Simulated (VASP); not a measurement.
Crystal: Al2O3.

```
CELL_PARAMETERS angstrom
3.01748 0.00000 0.00000
-1.50874 2.61322 0.00000
0.00000 0.00000 7.57464
ATOMIC_POSITIONS crystal
Al 0.00000 0.00000 0.27795
Al 0.00000 0.00000 0.72865
O 0.33333 0.66667 0.19945
O 0.66667 0.33333 0.80055
O 0.00000 0.00000 0.50000
```

```yaml
Program: VASP 6.6.1
Task: relaxation of the atoms
Functional: r2SCAN
Potentials_or_basis: VASP PAW PBE potentials, release 64 (Al, O)
Cutoff: 520 eV
k_mesh: 4 × 4 × 2, shifted
Occupations: gaussian, width 0.01 eV
Spin: no spin polarisation
```

At the start: pressure -6.6 GPa; volume 11.95 Å³/atom.

Q: How do energy, volume and symmetry change on relaxing?

A: Over 16 steps the energy falls by 13.9 meV/atom at a fixed cell; space group P-3m1 (No. 164, to 0.1 Å) before and after.

Step by step:
| step | energy change (eV) | largest force on free atoms (eV/Å) | pressure (GPa) |
| --- | --- | --- | --- |
| 1 | 0.0000 | 1.8921 | -6.65 |
| 2 | 0.1386 | 4.5294 | -3.00 |
| 3 | -0.0452 | 0.5016 | -5.85 |
| 4 | -0.0445 | 0.9008 | -4.70 |
| 5 | -0.0504 | 0.3034 | -5.32 |
| 6 | -0.0551 | 0.2049 | -4.94 |
| 7 | -0.0618 | 0.1918 | -4.13 |
| 8 | -0.0598 | 0.4228 | -2.46 |
| 9 | -0.0634 | 0.2585 | -3.44 |
| 10 | -0.0662 | 0.4162 | -3.12 |
| 11 | -0.0662 | 0.4538 | -3.08 |
| 12 | -0.0681 | 0.2823 | -3.01 |
| 13 | -0.0695 | 0.1277 | -2.88 |
| 14 | -0.0697 | 0.0394 | -2.95 |
| 15 | -0.0697 | 0.0133 | -2.97 |
| 16 | -0.0697 | 0.0035 | -2.98 |

Final structure:
```cif
data_structure
_symmetry_space_group_name_H-M 'P 1'
_symmetry_Int_Tables_number 1
_cell_length_a 3.0175
_cell_length_b 3.0175
_cell_length_c 7.5746
_cell_angle_alpha 90.000
_cell_angle_beta 90.000
_cell_angle_gamma 120.000
_cell_volume 59.73
loop_
_atom_site_label
_atom_site_type_symbol
_atom_site_fract_x
_atom_site_fract_y
_atom_site_fract_z
_atom_site_occupancy
Al1 Al 0.00000 0.00000 0.27424 1
Al2 Al 0.00000 0.00000 0.71464 1
O1 O 0.33333 0.66667 0.19945 1
O2 O 0.66667 0.33333 0.78952 1
O3 O 0.00000 0.00000 0.49444 1
```

Caveat: the k points lie up to 0.60 Å⁻¹ apart; the PAW data sets were made with another functional, which shifts forces and pressure a little.

Run time: the r2SCAN relaxation behind this (5 atoms in its input) took 22 min (wall time) on one MPI rank of Intel Xeon Platinum 8259CL (Skylake/Cascade Lake). The command was `mpirun -np 1 vasp_std > vasp.out`. The host was shared, so the time is rough.
